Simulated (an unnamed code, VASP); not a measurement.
**TlBr: VASP beside the unnamed code**

```
CELL_PARAMETERS angstrom
3.96528 0.00000 0.00000
0.00000 3.96528 0.00000
0.00000 0.00000 3.96528
ATOMIC_POSITIONS crystal
Tl 0.00000 0.00000 0.00000
Br 0.50000 0.50000 0.50000
```

Alike in both runs: task single point; functional PBE; k mesh 8 × 8 × 8; occupations gaussian, width 0.02 eV; no spin polarisation.

|  | VASP | unnamed code |
| --- | --- | --- |
| version | VASP 6.6.1 | unnamed code |
| potentials or method | VASP PAW PBE potentials, release 64 (Tl_d, Br) | scalar-relativistic, plane waves, PAW |
| plane-wave cutoff (eV) | 500 | 420 |
| valence electrons in the cell | 20 | 20 |

|  | VASP | unnamed code | unnamed code less VASP |
| --- | --- | --- | --- |
| gap on the k mesh at the Fermi level (eV) | 1.83 | 1.83 | -0.006 |
| least direct gap on the mesh (eV) | 1.83 | 1.83 | -0.006 |
| pressure (GPa) | 1.5 | 1.5 | +0.03 |

The functional is the same, so the differences come from potentials, cutoffs and numerics.

Neither program's run includes spin-orbit coupling.
